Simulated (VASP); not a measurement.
Input of a VASP 6.6.1 run:

File POSCAR:

```
Pt
1.0
   -0.0097895000      1.9579000000      1.9579000000
    1.9579000000     -0.0097895000      1.9579000000
    1.9481105000      1.9481105000      0.0000000000
Pt
1
Direct
    0.0000000000      0.0000000000      0.0000000000
```

File INCAR.step1:

```
  ALGO = Normal
  EDIFF = 1E-4
  ENCUT = 520
  GGA = PE
  ISMEAR = 0
  LASPH = T
  LCHARG = F
  LREAL = F
  LWAVE = T
  NBANDS = 11
  NELM = 80
  PREC = Accurate
  SIGMA = 0.15
```

Contents of INCAR.step2:

```
  ALGO = Normal
  EDIFF = 1E-6
  ENCUT = 520
  ISIF = 2
  ISMEAR = 0
  ISTART = 1
  LASPH = T
  LCHARG = T
  LELF = T
  LMIXTAU = T
  LREAL = F
  LVHAR = T
  LWAVE = F
  METAGGA = R2SCAN
  NBANDS = 11
  NELM = 80
  PREC = Accurate
  SIGMA = 0.15
```

KPOINTS

```
k-points
0
Gamma
  20 20 20
```

Potentials or basis: VASP PAW PBE potentials, release 64 (Pt).

The run is started by

```sh
$ cat potpaw_PBE.64/Pt/POTCAR > POTCAR
$ cp INCAR.step1 INCAR
$ mpirun -np 1 vasp_std > vasp.out
$ cp INCAR.step2 INCAR
$ mpirun -np 1 vasp_std > vasp.out
```

Question: Estimate the band gap on the k mesh.

Answer: Zero (bands 5 and 6 overlap by 2.43 eV).

Question: What does it give for the pressure?

Answer: 6.2 GPa.

Stress tensor (GPa, compression positive):
```
6.26 0.76 0.00
0.76 6.26 0.00
0.00 0.00 6.15
```

Caveat: the cell differs from its parent crystal (strain -0.0100 x Voigt [0, 0, 0, 0, 0, 1]); the cell stands under pressure; the PAW data sets were made with another functional, which shifts forces and pressure a little; spin-orbit coupling is left out, which moves the levels of the heavy elements.

Cost: the r2SCAN single point behind this needed 3.5 min on one MPI rank of Intel Xeon 6975P-C (Granite Rapids). The host was shared with other jobs.
